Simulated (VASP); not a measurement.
# Hg (P6_3/mmc) in VASP: further runs, part 2 of 2

VASP 6.6.1. The steps go on from the part before.

## (3) Single point, LDA (22.19 Å³/atom)

This run uses another cell than the first one, of 22.19 Å³/atom.

Contents of INCAR:

```
ALGO = Normal ; EDIFF = 1E-6
ENCUT = 520 ; ISIF = 2
ISMEAR = -1 ; LASPH = T
LCHARG = F ; LREAL = F
LWAVE = F ; NBANDS = 19
NELM = 80 ; PREC = Accurate
SIGMA = 0.1
```

Contents of KPOINTS:

```
k-points
0
Gamma
  13 13 7
```

Contents of POSCAR:

```
Hg
1.0
    3.1143789863      0.0000000000      0.0000000000
   -1.5571894932      2.6971313192      0.0000000000
    0.0000000000      0.0000000000      5.2827171125
Hg
2
Direct
    0.3333333333      0.6666666667      0.2500000000
    0.6666666667      0.3333333333      0.7500000000
```

Potentials or basis: VASP PAW LDA potentials, release 64 (Hg).

Run with:

```bash
$ cat potpaw_LDA.64/Hg/POTCAR > POTCAR
$ mpirun -np 1 vasp_std > vasp.out
```

OUTCAR:

```text
EDIFF = 1E-6
   ENCUT = 520
   ISIF = 2
   ISMEAR = -1
   LASPH = T
   LREAL = F
   NELM = 80
   PREC = Accurate

 ion  position               nearest neighbor table
   1  0.333  0.667  0.250-   2 3.20   2 3.20   2 3.20   2 3.20   2 3.20   2 3.20
   2  0.667  0.333  0.750-   1 3.20   1 3.20   1 3.20   1 3.20   1 3.20   1 3.20

  LATTYP: Found a hexagonal cell.
 ALAT       =     3.1143789863
 C/A-ratio  =     1.6962345096

  Lattice vectors:

 A1 = (   3.1143789863,   0.0000000000,   0.0000000000)
 A2 = (  -1.5571894932,   2.6971313192,   0.0000000000)
 A3 = (   0.0000000000,   0.0000000000,   5.2827171125)

Analysis of symmetry for initial positions (statically):
=====================================================================
 Subroutine PRICEL returns:
 Original cell was already a primitive cell.

 Routine SETGRP: Setting up the symmetry group for a
 hexagonal supercell.

 Subroutine GETGRP returns: Found 24 space group operations
 (whereof 12 operations were pure point group operations)
 out of a pool of 24 trial point group operations.

The static configuration has the point symmetry D_3d.
[... 159 lines left out ...]
  free energy    TOTEN  =        -1.87924984 eV

  energy without entropy =       -1.85584657  energy(sigma->0) =       -1.86754821

 E-fermi :   2.9926     XC(G=0): -11.5247

 val. band max:        2.9771669556   @ k =   0.3846   0.0000   0.0000
 cond. band min:       2.9929334520   @ k =   0.3077   0.3077   0.4286
 fundamental gap:      0.0157664965
 Fermi energy:         2.9925862718

 k-point     1 :       0.0000    0.0000    0.0000
  band No.  band energies     occupation
      1      -6.5908      2.00000
      2      -5.4096      2.00000
      3      -4.2938      2.00000
      4      -4.1111      2.00000
      5      -4.1111      2.00000
      6      -3.9763      2.00000
[... 505 lines left out ...]
      6      -3.8929      2.00000
[... 11 lines left out ...]
     18      16.5402      0.00000
     19      18.3027      0.00000

 [... further k-points ...]

------------------------ aborting loop because EDIFF is reached ----------------------------------------

  FORCE on cell =-STRESS in cart. coord.  units (eV):
  Direction    XX          YY          ZZ          XY          YZ          ZX
  --------------------------------------------------------------------------------------
  -------------------------------------------------------------------------------------
  Total        0.1979987      0.1979987      0.0501133     -0.0000000     -0.0000000      0.0000000
  in kB        7.1489454      7.1489454      1.8093911     -0.0000000     -0.0000000      0.0000000
  external PRESSURE =       5.3690940 kB  Pullay stress =       0.0000000 kB

 VOLUME and BASIS-vectors are now :
 -----------------------------------------------------------------------------
  energy-cutoff  :      520.00
  volume of cell :       44.37
      direct lattice vectors                 reciprocal lattice vectors
     3.114378986  0.000000000  0.000000000     0.321091301  0.185382149  0.000000000
    -1.557189493  2.697131319  0.000000000     0.000000000  0.370764298  0.000000000
     0.000000000  0.000000000  5.282717113     0.000000000  0.000000000  0.189296527

 POSITION                                       TOTAL-FORCE (eV/Angst)
 -----------------------------------------------------------------------------------
     -0.00000      1.79809      1.32068         0.000000      0.000000      0.000000
      1.55719      0.89904      3.96204        -0.000000      0.000000      0.000000
 -----------------------------------------------------------------------------------
    total drift:                                0.000000     -0.000000      0.000000

  FREE ENERGIE OF THE ION-ELECTRON SYSTEM (eV)
  ---------------------------------------------------
  free  energy   TOTEN  =        -1.8792498380 eV

  energy  without entropy=       -1.8558465732  energy(sigma->0) =       -1.86754821
```

OSZICAR:

```text
N       E                     dE             d eps       ncg     rms          rms(c)
DAV:   1     0.184325132441E+03    0.18433E+03   -0.12644E+04  3192   0.124E+03
DAV:   2     0.217502897011E+01   -0.18215E+03   -0.17438E+03  3333   0.325E+02
DAV:   3    -0.199415459349E+01   -0.41692E+01   -0.41544E+01  3707   0.541E+01
DAV:   4    -0.200108689124E+01   -0.69323E-02   -0.69313E-02  3486   0.213E+00
DAV:   5    -0.200109651656E+01   -0.96253E-05   -0.96256E-05  3558   0.796E-02    0.645E+00
DAV:   6    -0.189333073615E+01    0.10777E+00   -0.21884E-01  3518   0.500E+00    0.467E+00
DAV:   7    -0.188065061072E+01    0.12680E-01   -0.39858E-02  3553   0.172E+00    0.145E+00
DAV:   8    -0.187923990588E+01    0.14107E-02   -0.64987E-03  3409   0.952E-01    0.102E-01
DAV:   9    -0.187924582544E+01   -0.59196E-05   -0.22794E-05  3653   0.500E-02    0.261E-02
DAV:  10    -0.187924987670E+01   -0.40513E-05   -0.19021E-06  2990   0.122E-02    0.437E-03
DAV:  11    -0.187924983805E+01    0.38653E-07   -0.55132E-07  1830   0.841E-03
   1 F= -.18792498E+01 E0= -.18675482E+01  d E =-.234033E-01
```

It took 79 s on 1 thread of Oxide Virtual Turin-like, shared host; peak memory 0.15 GiB.

Results:

```
Free energy            : -1.8792 eV
Pressure               : 0.5 GPa
Band gap on the k mesh : zero (bands 12 and 13 overlap by 2.03 eV)
```

Caveat: spin-orbit coupling is left out, which moves the levels of the heavy elements.

## (4) Single point, LDA (23.07 Å³/atom)

This run uses another cell than the first one, of 23.07 Å³/atom.

Contents of INCAR:

```
SYSTEM = Hg
PREC = Accurate ; ENCUT = 520
EDIFF = 1E-6 ; ISMEAR = -1
SIGMA = 0.1 ; LREAL = .FALSE.
LASPH = .TRUE. ; NELM = 60
ALGO = Normal ; ISIF = 2
LWAVE = .FALSE. ; LCHARG = .FALSE.
NBANDS = 19
```

Contents of KPOINTS:

```
regular mesh
0
G
  13 13 7
  0 0 0
```

Contents of POSCAR:

```
Hg
1.0
    3.1553623571      0.0000000000      0.0000000000
   -1.5776811785      2.7326239594      0.0000000000
    0.0000000000      0.0000000000      5.3522345202
Hg
2
Direct
    0.3333333333      0.6666666667      0.2500000000
    0.6666666667      0.3333333333      0.7500000000
```

Run with:

```bash
$ cat potpaw_LDA.64/Hg/POTCAR > POTCAR
$ mpirun -np 1 vasp_std > vasp.out
```

Wall time 83 s (1 thread of Oxide Virtual Turin-like, shared host); peak memory 0.15 GiB.

It converged, with:

```
Free energy            : -1.8763 eV
Pressure               : -1.2 GPa
Band gap on the k mesh : zero (bands 12 and 13 overlap by 1.94 eV)
```

Stress tensor (GPa, compression positive):
```
-1.02  0.00  0.00
 0.00 -1.02  0.00
 0.00  0.00 -1.54
```

Levels at points of the mesh, in eV from the Fermi level:
```
           k point  band 10  band 11  band 12  band 13  band 14  band 15
(0.00, 0.00, 0.00)    -5.80    -5.80    -1.86    -1.81    13.38    13.38
```

Caveat: spin-orbit coupling is left out, which moves the levels of the heavy elements.

## (5) Single point, LDA (23.96 Å³/atom)

This run uses another cell than the first one, of 23.96 Å³/atom.

Contents of INCAR:

```
SYSTEM = Hg
PREC     = Accurate       ! precision mode
ENCUT    = 520            ! plane-wave cutoff, eV
EDIFF    = 1E-6           ! SCF threshold, eV
ISMEAR   = -1             ! smearing method
SIGMA    = 0.1            ! smearing width, eV
LREAL    = .False.        ! projectors in reciprocal space
LASPH    = .True.         ! aspherical terms in the spheres
NELM     = 80             ! most SCF steps
ALGO     = Normal         ! electronic algorithm
ISIF     = 2              ! what is computed and relaxed
LWAVE    = .False.        ! write WAVECAR
LCHARG   = .True.         ! write CHGCAR
GGA      = CA             ! functional
LELF     = .True.         ! ELF
LVHAR    = .True.       
NBANDS   = 19             ! bands
```

Contents of KPOINTS:

```
Automatic mesh
0
Gamma
  13 13 7
  0 0 0
```

Contents of POSCAR:

```
Hg
1.0
    3.1953078933      0.0000000000      0.0000000000
   -1.5976539466      2.7672178085      0.0000000000
    0.0000000000      0.0000000000      5.4199915172
Hg
2
Direct
    0.3333333333      0.6666666667      0.2500000000
    0.6666666667      0.3333333333      0.7500000000
```

Run with:

```bash
$ cat potpaw_LDA.64/Hg/POTCAR > POTCAR
$ mpirun -np 1 vasp_std > vasp.out
```

It took 64 s on 1 thread of Oxide Virtual Turin-like, shared host; peak memory 0.15 GiB.

Results (log left out):

```yaml
Free_energy: -1.8572 eV
Pressure: -2.4 GPa
Band_gap_on_the_k_mesh: zero (bands 12 and 13 overlap by 1.67 eV)
```

Stress tensor (GPa, compression positive):
```
-2.21  0.00  0.00
 0.00 -2.21  0.00
 0.00  0.00 -2.77
```

Levels at points of the mesh, in eV from the Fermi level:
```csv
k point,band 9,band 10,band 11,band 12,band 13,band 14,band 15,band 16
"(0.00, 0.00, 0.00)",-6.26,-5.69,-5.69,-1.86,-1.57,13.10,13.10,13.34
```

Caveat: spin-orbit coupling is left out, which moves the levels of the heavy elements.

## (6) Single point, LDA (24.85 Å³/atom)

This run uses another cell than the first one, of 24.85 Å³/atom.

Contents of INCAR:

```
PREC     = Accurate       # precision mode
ENCUT    = 520            # plane-wave cutoff, eV
EDIFF    = 1E-6           # SCF threshold, eV
ISMEAR   = -1             # smearing method
SIGMA    = 0.1            # smearing width, eV
LREAL    = F              # projectors in reciprocal space
LASPH    = T              # aspherical terms in the spheres
NELM     = 60             # most SCF steps
ALGO     = Normal         # electronic algorithm
ISIF     = 2              # what is computed and relaxed
LWAVE    = F              # write WAVECAR
LCHARG   = T              # write CHGCAR
GGA      = CA             # functional
LELF     = T              # ELF
LVHAR    = T            
NBANDS   = 19             # bands
```

Contents of KPOINTS:

```
Automatic mesh
0
Gamma
  13 13 7
```

Contents of POSCAR:

```
Hg
1.0
    3.2342789035      0.0000000000      0.0000000000
   -1.6171394517      2.8009676934      0.0000000000
    0.0000000000      0.0000000000      5.4860954896
Hg
2
Direct
    0.3333333333      0.6666666667      0.2500000000
    0.6666666667      0.3333333333      0.7500000000
```

Potentials or basis: VASP PAW LDA potentials, release 64 (Hg).

Run with:

```bash
$ cat potpaw_LDA.64/Hg/POTCAR > POTCAR
$ mpirun -np 1 vasp_std > vasp.out
```

Wall time 84 s (1 thread of Oxide Virtual Turin-like, shared host); peak memory 0.15 GiB.

It converged, with:

| Item | Value |
| --- | --- |
| Free energy | -1.8270 eV |
| Pressure | -3.2 GPa |
| Band gap on the k mesh | zero (bands 12 and 13 overlap by 1.41 eV) |

Stress tensor (GPa, compression positive):
```
-3.03  0.00  0.00
 0.00 -3.03  0.00
 0.00  0.00 -3.61
```

Levels at points of the mesh, in eV from the Fermi level:
```csv
k point,band 9,band 10,band 11,band 12,band 13,band 14,band 15,band 16
"(0.00, 0.00, 0.00)",-6.11,-5.59,-5.59,-1.86,-1.35,12.83,12.83,13.18
```

Caveat: the cell stands under tension; spin-orbit coupling is left out, which moves the levels of the heavy elements.

## (7) Overview

```csv
cell,gap on the mesh (eV),pressure (GPa)
"a = 3.072, b = 3.072, c = 5.211 Å, angles 90.0, 90.0, 120.0°, 2 atoms",none,2.9
"a = 3.114, b = 3.114, c = 5.283 Å, angles 90.0, 90.0, 120.0°, 2 atoms",none,0.5
"a = 3.155, b = 3.155, c = 5.352 Å, angles 90.0, 90.0, 120.0°, 2 atoms",none,-1.2
"a = 3.195, b = 3.195, c = 5.420 Å, angles 90.0, 90.0, 120.0°, 2 atoms",none,-2.4
"a = 3.234, b = 3.234, c = 5.486 Å, angles 90.0, 90.0, 120.0°, 2 atoms",none,-3.2
```

Alike in all rows: task single point; level LDA; potentials or basis VASP PAW LDA potentials, release 64 (Hg); no spin polarisation; k mesh 13 × 13 × 7; cutoff (eV) 520; smearing fermi-dirac 0.1 eV.

Caveats: spin-orbit coupling is left out, which moves the levels of the heavy elements; the cell stands under tension (at least some runs).

Total energies depend on the potentials used, so only differences within one code and one set of settings carry meaning.

The gap in the log of VASP goes by the Fermi energy; the results here count the filled bands.